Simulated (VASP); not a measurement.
# MgSe (F-43m) in VASP: G0W0 quasiparticle levels with PBE

Aim: the G0W0 quasiparticle levels of MgSe with PBE.

All numbers are computed with VASP 6.6.1; they aren't measurements. Logs are shortened: lines on timing, memory, paths and dates and some standing lists are left out, and cuts for length are marked.

## (1) The cell of the first run

Symmetry: F-43m, No. 216, cubic system. The conventional cell has a = 6.066 Å, b = 6.066 Å, c = 6.066 Å, α = 90.00°, β = 90.00°, γ = 90.00°. Within 3.5 Å of Mg (site symmetry -43m) lie 4 Se at 2.63 Å. Se (site symmetry -43m) has 4 Mg at 2.63 Å within 3.5 Å.

## (2) G0W0 quasiparticle levels, PBE

The input, POSCAR:

```
MgSe
1.0
    0.0000000000      3.0330123159      3.0330123159
    3.0330123159      0.0000000000      3.0330123159
    3.0330123159      3.0330123159      0.0000000000
Mg Se
1 1
Direct
    0.0000000000      0.0000000000      0.0000000000
    0.2500000000      0.2500000000      0.2500000000
```

The input, INCAR.step1:

```
  ALGO = Normal
  EDIFF = 1E-8
  ENCUT = 500
  GGA = PE
  ISMEAR = 0
  LASPH = True
  LCHARG = False
  LREAL = False
  LWAVE = True
  NELM = 60
  PREC = Accurate
  SIGMA = 0.01
```

The input, INCAR.step2:

```
  ALGO = Exact
  EDIFF = 1E-8
  ENCUT = 500
  GGA = PE
  ISMEAR = 0
  ISTART = 1
  LASPH = True
  LCHARG = False
  LOPTICS = True
  LREAL = False
  LWAVE = True
  NBANDS = 236
  NELM = 1
  PREC = Accurate
  SIGMA = 0.01
```

The input, INCAR.step3:

```
  ALGO = EVGW0
  EDIFF = 1E-8
  ENCUT = 500
  ENCUTGW = 150.0
  GGA = PE
  ISMEAR = 0
  ISTART = 1
  LASPH = True
  LCHARG = False
  LREAL = False
  LWAVE = False
  NBANDS = 236
  NBANDSGW = 12
  NELMGW = 1
  NOMEGA = 96
  OMEGAMAX = 20
  PREC = Accurate
  PRECFOCK = Fast
  SIGMA = 0.01
```

The input, KPOINTS:

```
k-points
0
Gamma
  4 4 4
```

Potentials or basis: VASP PAW PBE potentials, release 64 (Mg_GW, Se_GW).

Run with:

```console
> cat potpaw_PBE.64/Mg_GW/POTCAR potpaw_PBE.64/Se_GW/POTCAR > POTCAR
> cp INCAR.step1 INCAR
> mpirun -np 1 vasp_std > vasp.out
> cp INCAR.step2 INCAR
> mpirun -np 1 vasp_std > vasp.out
> cp INCAR.step3 INCAR
> mpirun -np 1 vasp_std > vasp.out
```

OUTCAR:

```text
EDIFF = 1E-8
   ENCUT = 500
   ENCUTGW = 150.0
   GGA = PE
   ISMEAR = 0
   ISTART = 1
   LASPH = True
   LREAL = False
   NELMGW = 1
   PREC = Accurate
   PRECFOCK = Fast

 ion  position               nearest neighbor table
   1  0.000  0.000  0.000-   2 2.63   2 2.63   2 2.63   2 2.63
   2  0.250  0.250  0.250-   1 2.63   1 2.63   1 2.63   1 2.63

  LATTYP: Found a face centered cubic cell.
 ALAT       =     6.0660246318

  Lattice vectors:

 A1 = (   0.0000000000,   3.0330123159,   3.0330123159)
 A2 = (   3.0330123159,   0.0000000000,   3.0330123159)
 A3 = (   3.0330123159,   3.0330123159,   0.0000000000)

Analysis of symmetry for initial positions (statically):
=====================================================================
 Subroutine PRICEL returns:
 Original cell was already a primitive cell.

 Routine SETGRP: Setting up the symmetry group for a
 face centered cubic supercell.

 Subroutine GETGRP returns: Found 24 space group operations
 (whereof 24 operations were pure point group operations)
 out of a pool of 48 trial point group operations.

The static configuration has the point symmetry T_d .

Analysis of symmetry for dynamics (positions and initial velocities):
=====================================================================
 Subroutine PRICEL returns:
 Original cell was already a primitive cell.

 Routine SETGRP: Setting up the symmetry group for a
 face centered cubic supercell.

 Subroutine GETGRP returns: Found 24 space group operations
 (whereof 24 operations were pure point group operations)
 out of a pool of 48 trial point group operations.

The dynamic configuration has the point symmetry T_d .

 Subroutine INISYM returns: Found 24 space group operations
 (whereof 24 operations are pure point group operations),
 and found     1 'primitive' translations

----------------------------------------------------------------------------------------

                                     Primitive cell

  volume of cell :      55.8024

[... 70 lines left out ...]
   NELM   =     60;   NELMIN=  2; NELMDL=  0     # of ELM steps
   EDIFF  = 0.1E-07   stopping-criterion for ELM
   LREAL  =      F    real-space projection
   EDIFFG = 0.1E-06   stopping-criterion for IOM
   NSW    =      0    number of steps for IOM
   IBRION =     -1    ionic relax: 0-MD 1-quasi-New 2-CG
   NFREE  =      0    steps in history (QN), initial steepest desc. (CG)
   ISIF   =      0    stress and relaxation
   ISYM   =      3    0-nonsym 1-usesym 2-fastsym
   POTIM  = 0.5000    time-step for ionic-motion
   TEBEG  =    0.0;   TEEND  =   0.0 temperature during run
   PSTRESS=    0.0 pullay stress
   NELECT =       8.0000    total number of electrons
   NUPDOWN=      -1.0000    fix difference up-down
   EMIN   =  10.00;   EMAX   =-10.00  energy-range for DOS
   EFERMI =   0.00;   METHOD = LEGACY
   ISMEAR =     0;   SIGMA  =   0.01  broadening in eV -4-tet -1-fermi 0-gaus
   EFERMI_NEDOS =   21; number of points for ismear=-14 and -15
   IALGO  =     38    algorithm
   IMIX   =      4    mixing-type and parameters
     AMIX     =   0.40;   BMIX     =  1.00
     AMIX_MAG =   1.60;   BMIX_MAG =  1.00
  volume/ion in A,a.u.               =      27.90       188.29
  Fermi-wavevector in a.u.,A,eV,Ry     =   0.856816  1.619147  9.988483  0.734133
  Thomas-Fermi vector in A             =   1.973775
   LORBIT       =      0    0 simple, 1 ext, 2 COOP (PROOUT), +10 PAW based schemes
   GGA     = PE    functional components
   LHFCALC =     T    Hartree Fock is set to
   PRECFOCK=fast      Normal, Fast or Accurate (Low or Medium for compatibility)
   ENCUT4O =  -1.0   cutoff for four orbital integrals eV
   NKREDX  =     1    reduce k-point grid by
   NKREDY  =     1    reduce k-point grid by
   NKREDZ  =     1    reduce k-point grid by
   AEXX    =    1.0000 exact exchange contribution
   HFSCREEN=    0.0000 screening length (either q_TF or 0.3 A-1)
   HFSCREENC=   0.0000 screening length for correlation (either q_TF or 0.3 A-1)
   ENCUTFOCK=  -1.0 apply spherical cutoff to Coloumb kernel
   IVDW    =     0    specifies the selected vdW correction
   LEPSILON=     F    determine dielectric tensor
   LRPA    =     F    only Hartree local field effects (RPA)
   LRPAFORCE           =     F    calculate RPA forces
   ENCUTGW             = 150.0    cutoff for response function in eV
   ENCUTGWSOFT         = 120.0    soft cutoff for Coulomb kernel in GW response function in eV
   ENCUTLF             =  -1.0    cutoff for local field effects
   NELMGW              =     1    number of iterations in solving QP/BSE equation
   NELMHF              =     1    number of iterations in the inner HF iteration
   NKREDLFX            =     1    NKREDLFY  =   1   NKREDLFZ  =   1
 non-spin polarized calculation
 Gauss-broadening in eV      SIGMA  =   0.01
  energy-cutoff  :      500.00
  volume of cell :       55.80
 maximum number of plane-waves:      1428
  NGX = 18; NGY = 18; NGZ = 18
   NGX = 15   NGY = 15   NGZ = 15
 maximum number of plane-waves:       259
 NGX is ok and might be reduce to    18

 QP shifts <psi_nk| G(iteration)W_0 |psi_nk>: iteration 1
 for sc-GW calculations column KS-energies equals QP-energies in previous step
 and V_xc(KS)=  KS-energies - (<T + V_ion + V_H > + <T+V_H+V_ion>^1  + <V_x>^1)

 k-point   1 :       0.0000    0.0000    0.0000
  band No.  KS-energies  QP-energies   sigma(KS)   V_xc(KS)     V^pw_x(r,r')   Z            occupation Imag(sigma)

      1     -11.0748     -11.9145     -13.5298     -12.2721     -19.6476       0.6677       2.0000       1.1951
      2       0.3470      -0.7727     -13.2090     -11.7350     -14.6285       0.7596       2.0000       0.0344
      3       0.3470      -0.7727     -13.2090     -11.7350     -14.6285       0.7596       2.0000       0.0344
      4       0.3470      -0.7727     -13.2090     -11.7350     -14.6285       0.7596       2.0000       0.0344
      5       2.7203       3.1035      -7.3125      -7.7970      -4.0880       0.7909       0.0000      -0.0574
      6       7.2957       7.7759      -7.2808      -7.9080      -3.3345       0.7655       0.0000      -0.0842
      7       7.2957       7.7759      -7.2808      -7.9080      -3.3345       0.7655       0.0000      -0.0842
      8       7.2957       7.7759      -7.2808      -7.9080      -3.3345       0.7655       0.0000      -0.0842
      9      10.4767      10.9307      -7.6714      -8.2747      -3.2635       0.7526       0.0000      -0.1484
     10      10.4767      10.9307      -7.6714      -8.2747      -3.2635       0.7526       0.0000      -0.1484
     11      11.5915      11.7915      -6.2162      -6.4846      -1.4655       0.7452       0.0000      -0.2652
     12      12.6136      12.6453      -6.3888      -6.4316      -1.4840       0.7393       0.0000      -0.3972
[... 100 lines left out ...]
      1     -10.4295     -11.1218     -13.9051     -12.8901     -19.9159       0.6821       2.0000       1.1015
      2      -2.0130      -3.1908     -11.6755     -10.0518     -13.7637       0.7254       2.0000       0.0714
      3      -1.3767      -2.6076     -11.9568     -10.2846     -13.8273       0.7361       2.0000       0.0575
      4      -0.9383      -2.1294     -12.0183     -10.4195     -13.7056       0.7450       2.0000       0.0475
      5       5.5111       5.7171      -7.2320      -7.4969      -3.6693       0.7776       0.0000      -0.0705
      6       7.0952       7.7301      -8.5082      -9.3498      -4.5047       0.7544       0.0000      -0.0889
      7       7.6417       8.0402      -6.9328      -7.4605      -2.7473       0.7551       0.0000      -0.1030
      8       7.9550       8.2431      -7.3475      -7.7229      -3.4458       0.7677       0.0000      -0.0880
      9      11.3709      11.7023      -7.8395      -8.3047      -2.6359       0.7125       0.0000      -0.3178
     10      12.8078      12.9897      -7.5953      -7.8430      -2.4615       0.7342       0.0000      -0.4116
     11      13.4242      13.9784      -8.8719      -9.6184      -3.7062       0.7425       0.0000      -0.3997
     12      14.0195      14.5656      -8.3276      -9.0404      -3.1949       0.7660       0.0000      -0.5011
```

OUTCAR.step1:

```text
EDIFF = 1E-8
   ENCUT = 500
   GGA = PE
   ISMEAR = 0
   LASPH = True
[... 289 lines left out ...]
 -----------------------------------------------------------------------------------
      0.00000      0.00000      0.00000         0.000000      0.000000      0.000000
      1.51651      1.51651      1.51651        -0.000000     -0.000000     -0.000000
 -----------------------------------------------------------------------------------
    total drift:                               -0.000000     -0.000000     -0.000000

  FREE ENERGIE OF THE ION-ELECTRON SYSTEM (eV)
  ---------------------------------------------------
  free  energy   TOTEN  =        -7.4917546937 eV

  energy  without entropy=       -7.4917546937  energy(sigma->0) =       -7.49175469
```

Run time: 3.3 min. Hardware: 1 thread of AMD EPYC 9R45 (Zen 5), shared host; peak memory 0.68 GiB.

Results:

```yaml
Quasiparticle_gap: 3.88 eV
Least_direct_quasiparticle_gap: 3.88 eV
Band_gap_of_the_starting_levels_on_the_mesh: 2.37 eV
Least_direct_gap_of_the_starting_levels_on_the_mesh: 2.37 eV
```

Caveat: the k points lie up to 0.45 Å⁻¹ apart; bands, screening cutoff and mesh are small and nothing is extrapolated, so the quasiparticle values aren't converged; the structure was generated, so it needn't be the stable form of MgSe.
